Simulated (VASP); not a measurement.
# Sc2In2Ga3 (P6/mmm) in VASP: a series of runs

Sc2In2Ga3 is run at these levels: PBE; tasks: single point, relaxation of cell and atoms.

Everything below comes from runs of VASP 6.6.1. Logs are shortened: lines on timing, memory, paths and dates and some standing lists are left out, and cuts for length are marked.

## (1) The cell of the first run

It takes space group P6/mmm (No. 191, hexagonal). The conventional cell has a = 4.440 Å, b = 4.440 Å, c = 10.285 Å, α = 90.00°, β = 90.00°, γ = 120.00°. Sc (site symmetry 6/mmm) has 6 Ga at 2.22 Å and 2 In at 2.66 Å within 2.9 Å. Sc (site symmetry 6/mmm) has 2 In at 2.48 Å within 3.3 Å. Within 3.3 Å of In (site symmetry 6mm) lie 2 Sc at 2.48 to 2.66 Å. Ga (site symmetry mmm) has 4 Ga at 2.22 Å and 2 Sc at 2.22 Å within 2.9 Å.

The cell was generated, and may not be a known phase.

## (2) Single point, PBE

Contents of INCAR:

```
SYSTEM = Sc2In2Ga3
ALGO     = Fast           ! electronic algorithm
EDIFF    = 1E-6           ! SCF threshold, eV
ENCUT    = 520            ! plane-wave cutoff, eV
GGA      = PE             ! functional
ISIF     = 2              ! what is computed and relaxed
ISMEAR   = 0              ! smearing method
LASPH    = .True.         ! aspherical terms in the spheres
LCHARG   = .True.         ! write CHGCAR
LELF     = .True.         ! ELF
LREAL    = .False.        ! projectors in reciprocal space
LVHAR    = .True.       
LWAVE    = .False.        ! write WAVECAR
NBANDS   = 52             ! bands
NELM     = 80             ! most SCF steps
PREC     = Accurate       ! precision mode
SIGMA    = 0.1            ! smearing width, eV
```

Contents of KPOINTS:

```
k-points
0
Gamma
  6 6 2
  0 0 0
```

Contents of POSCAR:

```
Sc2In2Ga3
1.0
    4.4395316200      0.0000000000      0.0000000000
   -2.2197658100      3.8447471600      0.0000000000
    0.0000000000      0.0000000000     10.2851383400
Sc In Ga
2 2 3
Direct
    0.0000000000      0.0000000000      0.5000000000
    0.0000000000      0.0000000000      0.0000000000
    0.0000000000      0.0000000000      0.2414509100
    0.0000000000      0.0000000000      0.7585490900
    0.5000000000      0.0000000000      0.5000000000
    0.0000000000      0.5000000000      0.5000000000
    0.5000000000      0.5000000000      0.5000000000
```

Potentials or basis: VASP PAW PBE potentials, release 64 (Sc_sv, In_d, Ga_d).

On the command line:

```
$ cat potpaw_PBE.64/Sc_sv/POTCAR potpaw_PBE.64/In_d/POTCAR potpaw_PBE.64/Ga_d/POTCAR > POTCAR
$ mpirun -np 1 vasp_std > vasp.out
```

OUTCAR:

```text
SYSTEM = Sc2In2Ga3
   EDIFF = 1E-6
   ENCUT = 520
   GGA = PE
   ISIF = 2
   ISMEAR = 0
   LASPH = .True.
   LREAL = .False.
   NELM = 80
   PREC = Accurate

 ion  position               nearest neighbor table
   1  0.000  0.000  0.500-   6 2.22   7 2.22   6 2.22   7 2.22   5 2.22   5 2.22   3 2.66   4 2.66

   2  0.000  0.000  0.000-   3 2.48   4 2.48
   3  0.000  0.000  0.241-   2 2.48   1 2.66   6 3.46   7 3.46   6 3.46   7 3.46   5 3.46   5 3.46

   4  0.000  0.000  0.759-   2 2.48   1 2.66   6 3.46   7 3.46   6 3.46   7 3.46   5 3.46   5 3.46

   5  0.500  0.000  0.500-   6 2.22   7 2.22   7 2.22   6 2.22   1 2.22   1 2.22   4 3.46   3 3.46
                             4 3.46   3 3.46
   6  0.000  0.500  0.500-   1 2.22   5 2.22   1 2.22   5 2.22   7 2.22   7 2.22   3 3.46   4 3.46
                             4 3.46   3 3.46
   7  0.500  0.500  0.500-   1 2.22   5 2.22   5 2.22   1 2.22   6 2.22   6 2.22   4 3.46   3 3.46
                             3 3.46   4 3.46

  LATTYP: Found a hexagonal cell.
 ALAT       =     4.4395316200
 C/A-ratio  =     2.3167169919

  Lattice vectors:

 A1 = (   4.4395316200,   0.0000000000,   0.0000000000)
 A2 = (  -2.2197658100,   3.8447471600,   0.0000000000)
 A3 = (   0.0000000000,   0.0000000000,  10.2851383400)

Analysis of symmetry for initial positions (statically):
=====================================================================
 Subroutine PRICEL returns:
 Original cell was already a primitive cell.

 Routine SETGRP: Setting up the symmetry group for a
 hexagonal supercell.

 Subroutine GETGRP returns: Found 24 space group operations
 (whereof 24 operations were pure point group operations)
 out of a pool of 24 trial point group operations.

The static configuration has the point symmetry D_6h.

Analysis of symmetry for dynamics (positions and initial velocities):
=====================================================================
 Subroutine PRICEL returns:
 Original cell was already a primitive cell.

 Routine SETGRP: Setting up the symmetry group for a
 hexagonal supercell.

 Subroutine GETGRP returns: Found 24 space group operations
 (whereof 24 operations were pure point group operations)
 out of a pool of 24 trial point group operations.

The dynamic configuration has the point symmetry D_6h.

 Subroutine INISYM returns: Found 24 space group operations
 (whereof 24 operations are pure point group operations),
 and found     1 'primitive' translations

----------------------------------------------------------------------------------------

                                     Primitive cell

  volume of cell :     175.5558

  direct lattice vectors                    reciprocal lattice vectors
     4.439531620  0.000000000  0.000000000     0.225248987  0.130047563  0.000000000
    -2.219765810  3.844747160  0.000000000     0.000000000  0.260095127  0.000000000
     0.000000000  0.000000000 10.285138340     0.000000000  0.000000000  0.097227666

  length of vectors
     4.439531620  4.439531617 10.285138340     0.260095127  0.260095127  0.097227666

  position of ions in fractional coordinates (direct lattice)
     0.000000000  0.000000000  0.500000000
     0.000000000  0.000000000  0.000000000
     0.000000000  0.000000000  0.241450910
     0.000000000  0.000000000  0.758549090
     0.500000000  0.000000000  0.500000000
     0.000000000  0.500000000  0.500000000
     0.500000000  0.500000000  0.500000000

  ion indices of the primitive-cell ions
   primitive index   ion index
                 1           1
                 2           2
                 3           3
                 4           4
                 5           5
                 6           6
                 7           7

----------------------------------------------------------------------------------------

 KPOINTS: k-points

Automatic generation of k-mesh.
 Grid dimensions read from file:
 generate k-points for:    6    6    2

 Generating k-lattice:

  Cartesian coordinates                     Fractional coordinates (reciprocal lattice)
     0.037541498  0.021674594  0.000000000     0.166666667  0.000000000  0.000000000
     0.000000000  0.043349188  0.000000000     0.000000000  0.166666667  0.000000000
     0.000000000  0.000000000  0.048613833     0.000000000  0.000000000  0.500000000

  Length of vectors
     0.043349188  0.043349188  0.048613833

  Shift w.r.t. Gamma in fractional coordinates (k-lattice)
     0.000000000  0.000000000  0.000000000

 Subroutine IBZKPT returns following result:
 ===========================================

 Found     14 irreducible k-points:

 Following reciprocal coordinates:
            Coordinates               Weight
  0.000000  0.000000  0.000000      1.000000
  0.166667  0.000000  0.000000      6.000000
  0.333333  0.000000  0.000000      6.000000
  0.500000  0.000000  0.000000      3.000000
  0.166667  0.166667  0.000000      6.000000
  0.333333  0.166667  0.000000     12.000000
  0.333333  0.333333  0.000000      2.000000
  0.000000  0.000000  0.500000      1.000000
  0.166667  0.000000  0.500000      6.000000
  0.333333  0.000000  0.500000      6.000000
  0.500000  0.000000  0.500000      3.000000
  0.166667  0.166667  0.500000      6.000000
  0.333333  0.166667  0.500000     12.000000
  0.333333  0.333333  0.500000      2.000000
   k-points           NKPTS =     14   k-points in BZ     NKDIM =     14   number of bands    NBANDS=     52
   number of dos      NEDOS =    301   number of ions     NIONS =      7
   total plane-waves  NPLWV = 103680
   dimension x,y,z NGX =    36 NGY =   36 NGZ =   80
   dimension x,y,z NGXF=    72 NGYF=   72 NGZF=  160
   ions per type =               2   2   3
   NGX,Y,Z   is equivalent  to a cutoff of  13.48, 13.48, 12.93 a.u.
   NGXF,Y,Z  is equivalent  to a cutoff of  26.96, 26.96, 25.86 a.u.
 SYSTEM =  Sc2In2Ga3
   PREC   = accura    normal or accurate (medium, high low for compatibility)
   ISTART =      0    job   : 0-new  1-cont  2-samecut
   ICHARG =      2    charge: 1-file 2-atom 10-const
   ISPIN  =      1    spin polarized calculation?
   LNONCOLLINEAR =      F non collinear calculations
   LSORBIT =      F    spin-orbit coupling
   LASPH  =      T    aspherical Exc in radial PAW
   ENCUT  =  520.0 eV  38.22 Ry    6.18 a.u.   8.25  8.25 19.12*2*pi/ulx,y,z
   NELM   =     80;   NELMIN=  2; NELMDL= -5     # of ELM steps
   EDIFF  = 0.1E-05   stopping-criterion for ELM
   LREAL  =      F    real-space projection
   EDIFFG = 0.1E-04   stopping-criterion for IOM
   NSW    =      0    number of steps for IOM
   IBRION =     -1    ionic relax: 0-MD 1-quasi-New 2-CG
   NFREE  =      0    steps in history (QN), initial steepest desc. (CG)
   ISIF   =      2    stress and relaxation
   ISYM   =      2    0-nonsym 1-usesym 2-fastsym
   POTIM  = 0.5000    time-step for ionic-motion
   TEBEG  =    0.0;   TEEND  =   0.0 temperature during run
   PSTRESS=    0.0 pullay stress
   NELECT =      87.0000    total number of electrons
   NUPDOWN=      -1.0000    fix difference up-down
   EMIN   =  10.00;   EMAX   =-10.00  energy-range for DOS
   EFERMI =   0.00;   METHOD = LEGACY
   ISMEAR =     0;   SIGMA  =   0.10  broadening in eV -4-tet -1-fermi 0-gaus
   EFERMI_NEDOS =   21; number of points for ismear=-14 and -15
   IALGO  =     68    algorithm
   IMIX   =      4    mixing-type and parameters
     AMIX     =   0.40;   BMIX     =  1.00
     AMIX_MAG =   1.60;   BMIX_MAG =  1.00
  volume/ion in A,a.u.               =      25.08       169.24
  Fermi-wavevector in a.u.,A,eV,Ry     =   1.295516  2.448171 22.835509  1.678363
  Thomas-Fermi vector in A             =   2.427031
   LORBIT       =      0    0 simple, 1 ext, 2 COOP (PROOUT), +10 PAW based schemes
   GGA     = PE    functional components
   LHFCALC =     F    Hartree Fock is set to
   AEXX    =    0.0000 exact exchange contribution
   IVDW    =     0    specifies the selected vdW correction
   LEPSILON=     F    determine dielectric tensor
   LRPA    =     F    only Hartree local field effects (RPA)
 non-spin polarized calculation
 RMM-DIIS sequential band-by-band and
 Gauss-broadening in eV      SIGMA  =   0.10
  energy-cutoff  :      520.00
  volume of cell :      175.56
 maximum number of plane-waves:      4766
 NGX is ok and might be reduce to    36

 number of electron      87.0000051 magnetization

 Free energy of the ion-electron system (eV)
  ---------------------------------------------------
  ext. energy  EPLUGINS =         0.00000000
  ---------------------------------------------------
  free energy    TOTEN  =       -11.66754641 eV

  energy without entropy =      -11.61739232  energy(sigma->0) =      -11.64246936

 E-fermi :   4.2420     XC(G=0):  -9.3406

 val. band max:        4.2296490184   @ k =   0.5000   0.0000   0.5000
 cond. band min:       4.2564309545   @ k =   0.1667   0.1667   0.5000
 fundamental gap:      0.0267819361
 Fermi energy:         4.2420388750

 k-point     1 :       0.0000    0.0000    0.0000
  band No.  band energies     occupation
      1     -46.0263      2.00000
      2     -43.0169      2.00000
      3     -24.7800      2.00000
      4     -24.7800      2.00000
      5     -24.5674      2.00000
      6     -22.2562      2.00000
[... 44 lines left out ...]
     51       7.8538      0.00000
     52       8.9182      0.00000

 k-point     2 :       0.1667    0.0000    0.0000
  band No.  band energies     occupation
      1     -46.0262      2.00000
      2     -43.0150      2.00000
      3     -24.7822      2.00000
      4     -24.7806      2.00000
      5     -24.5671      2.00000
      6     -22.3075      2.00000
[... 44 lines left out ...]
     51       7.0637      0.00000
     52       8.1142      0.00000

 k-point     3 :       0.3333    0.0000    0.0000
  band No.  band energies     occupation
      1     -46.0259      2.00000
      2     -43.0112      2.00000
      3     -24.7865      2.00000
      4     -24.7817      2.00000
      5     -24.5666      2.00000
      6     -22.4075      2.00000
[... 44 lines left out ...]
     51       6.9167      0.00000
     52       7.6933      0.00000
[... 496 lines left out ...]
 k-point    13 :       0.3333    0.1667    0.5000
  band No.  band energies     occupation
      1     -46.0258      2.00000
      2     -43.0093      2.00000
      3     -24.7876      2.00000
      4     -24.7834      2.00000
      5     -24.5662      2.00000
      6     -22.4351      2.00000
[... 44 lines left out ...]
     51       8.5107      0.00000
     52       8.8647      0.00000

 k-point    14 :       0.3333    0.3333    0.5000
  band No.  band energies     occupation
      1     -46.0258      2.00000
      2     -43.0084      2.00000
      3     -24.7861      2.00000
      4     -24.7861      2.00000
      5     -24.5661      2.00000
      6     -22.4100      2.00000
[... 44 lines left out ...]
     51       8.4569      0.00000
     52       8.8230      0.00000

------------------------ aborting loop because EDIFF is reached ----------------------------------------

  FORCE on cell =-STRESS in cart. coord.  units (eV):
  Direction    XX          YY          ZZ          XY          YZ          ZX
  --------------------------------------------------------------------------------------
  -------------------------------------------------------------------------------------
  Total       51.5495895     51.5495894     21.5650379      0.0000000      0.0000000     -0.0000000
  in kB      470.4578478    470.4578468    196.8093521      0.0000000      0.0000000     -0.0000000
  external PRESSURE =     379.2416822 kB  Pullay stress =       0.0000000 kB

 VOLUME and BASIS-vectors are now :
 -----------------------------------------------------------------------------
  energy-cutoff  :      520.00
  volume of cell :      175.56
      direct lattice vectors                 reciprocal lattice vectors
     4.439531620  0.000000000  0.000000000     0.225248987  0.130047563  0.000000000
    -2.219765810  3.844747160  0.000000000     0.000000000  0.260095127  0.000000000
     0.000000000  0.000000000 10.285138340     0.000000000  0.000000000  0.097227666

 POSITION                                       TOTAL-FORCE (eV/Angst)
 -----------------------------------------------------------------------------------
      0.00000      0.00000      5.14257        -0.000000      0.000000      0.000000
      0.00000      0.00000      0.00000        -0.000000      0.000000      0.000000
      0.00000      0.00000      2.48336         0.000000     -0.000000      1.935944
      0.00000      0.00000      7.80178        -0.000000     -0.000000     -1.935944
      2.21977      0.00000      5.14257        -0.000000      0.000000      0.000000
     -1.10988      1.92237      5.14257        -0.000000      0.000000      0.000000
      1.10988      1.92237      5.14257        -0.000000      0.000000      0.000000
 -----------------------------------------------------------------------------------
    total drift:                                0.000000     -0.000000      0.000000

  FREE ENERGIE OF THE ION-ELECTRON SYSTEM (eV)
  ---------------------------------------------------
  free  energy   TOTEN  =       -11.6675464091 eV

  energy  without entropy=      -11.6173923189  energy(sigma->0) =      -11.64246936
```

Wall time 8.5 min (1 thread of Intel Xeon 6975P-C (Granite Rapids), shared host); peak memory 0.38 GiB.

What came out:

* Free energy: -11.6675 eV
* Pressure: 37.9 GPa
* Largest force: 1.936 eV/Å
* Band gap on the k mesh: zero (an odd number of electrons rules out a gap without spin polarisation)

Forces on the atoms (eV/Å):
```
Sc   0.000  0.000  0.000
Sc   0.000  0.000  0.000
In   0.000  0.000  1.936
In   0.000  0.000 -1.936
Ga   0.000  0.000  0.000
Ga   0.000  0.000  0.000
Ga   0.000  0.000  0.000
```

Caveat: the stress differs along the axes, from 20 to 47 GPa; spin-orbit coupling is left out, which moves the levels of the heavy elements; forces of over 1 eV/Å act on the atoms, so gaps and moduli don't describe the material at rest.

## (3) Relaxation of cell and atoms, PBE

Contents of INCAR:

```
PREC = Accurate
ENCUT = 600
EDIFF = 1E-6
ISMEAR = 0
SIGMA = 0.1
LREAL = F
LASPH = T
NELM = 80
ALGO = Fast
ISIF = 3
LWAVE = F
LCHARG = F
GGA = PE
IBRION = 2
NSW = 90
EDIFFG = -0.04
```

Contents of KPOINTS:

```
Automatic mesh
0
Gamma
  6 6 2
```

POSCAR is that of step 2.

Potentials or basis: VASP PAW PBE potentials, release 64 (Sc_sv, In_d, Ga_d).

On the command line:

```
$ cat potpaw_PBE.64/Sc_sv/POTCAR potpaw_PBE.64/In_d/POTCAR potpaw_PBE.64/Ga_d/POTCAR > POTCAR
$ mpirun -np 1 vasp_std > vasp.out
```

Wall time 83 min (1 thread of Intel Xeon 6975P-C (Granite Rapids), shared host); peak memory 0.43 GiB.

Results (log left out):

```yaml
Free_energy: -21.9564 eV
Relaxed_volume: 43.14 Å³/atom
Relaxed_cell: a = 5.474 Å, b = 5.474 Å, c = 11.637 Å, α = 90.00°, β = 90.00°, γ = 120.00°
Space_group_after_relaxing_to_0.1_Å: P6/mmm (No. 191)
Energy_gained_by_relaxing: 1469.8 meV/atom
Ionic_steps: 10
Pressure_after_relaxing: -0.1 GPa
Largest_force_after_relaxing: 0.039 eV/Å
Band_gap_on_the_k_mesh: zero (an odd number of electrons rules out a gap without spin polarisation)
```

Forces on the atoms (eV/Å):
```
Sc   0.000  0.000  0.000
Sc   0.000  0.000  0.000
In   0.000  0.000  0.039
In   0.000  0.000 -0.039
Ga   0.000  0.000  0.000
Ga   0.000  0.000  0.000
Ga   0.000  0.000  0.000
```

The path:
```csv
step,energy change (eV),largest force (eV/Å),pressure (GPa),volume (Å³)
1,0.0000,1.9416,37.93,175.56
2,-9.4004,0.3416,-2.53,370.42
3,-10.1958,0.5576,0.83,289.51
4,-10.2096,0.5053,0.04,300.74
5,-10.2121,0.5206,0.18,297.81
6,-10.2106,0.5332,0.39,294.96
7,-10.2681,0.3276,0.16,298.06
8,-10.2804,0.2091,0.04,300.38
9,-10.2861,0.1304,0.00,301.13
10,-10.2886,0.0390,-0.06,301.99
```

Final structure:
```
CELL_PARAMETERS angstrom
5.47409 0.00000 0.00000
-2.73705 4.74070 0.00000
0.00000 0.00000 11.63708
ATOMIC_POSITIONS crystal
Sc 0.00000 0.00000 0.50000
Sc 0.00000 0.00000 0.00000
In 0.00000 0.00000 0.25391
In 0.00000 0.00000 0.74609
Ga 0.50000 0.00000 0.50000
Ga 0.00000 0.50000 0.50000
Ga 0.50000 0.50000 0.50000
```

Levels at points of the mesh, in eV from the Fermi level:
```tsv
k point	band 40	band 41	band 42	band 43	band 44	band 45	band 46	band 47
(0.00, 0.00, 0.00)	-1.54	-1.16	-0.85	-0.85	-0.17	0.24	0.24	0.34
(0.50, 0.00, 0.00)	-1.46	-0.76	-0.11	0.00	0.06	0.09	0.23	0.27
(0.00, 0.00, 0.50)	-2.01	-0.87	-0.87	-0.40	-0.24	0.34	0.34	0.40
(0.50, 0.00, 0.50)	-1.46	-1.02	-0.22	0.08	0.15	0.26	0.27	0.33
```

Caveat: the volume moved by over 15 % at a fixed basis, so the end points are rough; spin-orbit coupling is left out, which moves the levels of the heavy elements.

The gap in the log of VASP goes by the Fermi energy; the results here count the filled bands.